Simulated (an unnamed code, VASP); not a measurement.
**O in VASP and in the unnamed code**

INCAR

```
PREC = Accurate ; ENCUT = 520
EDIFF = 1E-7 ; ISMEAR = 1
SIGMA = 0.02 ; LREAL = False
LASPH = True ; NELM = 150
ALGO = Normal ; ISIF = 2
LWAVE = False ; LCHARG = False
ISPIN = 2 ; MAGMOM = 1 1
LORBIT = 11 ; IBRION = 2
NSW = 80 ; EDIFFG = -0.02
```

The input KPOINTS:

```
Automatic mesh
0
Gamma
  1 1 1
```

The input POSCAR:

```
O
1.0
    9.0000000000      0.0000000000      0.0000000000
    0.0000000000      9.5000000000      0.0000000000
    0.0000000000      0.0000000000     10.0000000000
O
2
Direct
    0.5000000000      0.5000000000      0.4385000000
    0.5000000000      0.5000000000      0.5615000000
```

Input for the unnamed code:

```yaml
crystal:
  lattice:
    bravais: orthorhombic
    a: 9.0
    b: 9.5
    c: 10.0
  space_group: 47
  setting:
    hermann_mauguin: Pmmm
  atoms:
    - { symbol: O, position: [0.5, 0.5, 0.4385] }
basis:
  ecutwfc: 630.0
kpoints:
  mp_grid:
    grid: [1, 1, 1]
hamiltonian:
  xc: lda
magnetization:
  spin_polarized: true
  per_species:
    O: 1.0
scf:
  mixing:
    algorithm: anderson
  occupations:
    method: cold
    width: 0.02
relax:
  f_tol: 0.02
  max_steps: 60
output:
  stress: true
```

Alike in both runs: task relaxation of the atoms; functional LDA; k mesh 1 × 1 × 1; collinear spin.

|  | VASP | unnamed code |
| --- | --- | --- |
| version | VASP 6.6.1 | unnamed code |
| potentials or method | VASP PAW LDA potentials, release 64 (O), cutoff 520 eV | plane waves, PAW |
| occupations | methfessel-paxton of order 1, width 0.02 eV | cold, width 0.02 eV |
| valence electrons in the cell | 12 | 12 |

VASP gave:

| Quantity | Value |
| --- | --- |
| net moment per atom (μB) | 1.00 |
| size of the moment on the site where the two differ most (μB) | 0.81 |

Question: Which values does the unnamed code return?

Answer: net moment per atom (μB): 1.00; size of the moment on the site where the two differ most (μB): 0.55.

LDA's correlation is that of Perdew and Zunger in VASP and of Perdew and Wang (1992) in the unnamed code. Site moments also hang on the region over which each program counts them. The unnamed code's warnings: end state compared, stress scf threshold loose.

Noted on VASP's run: the standard files for N, O and F lose accuracy on very short bonds.
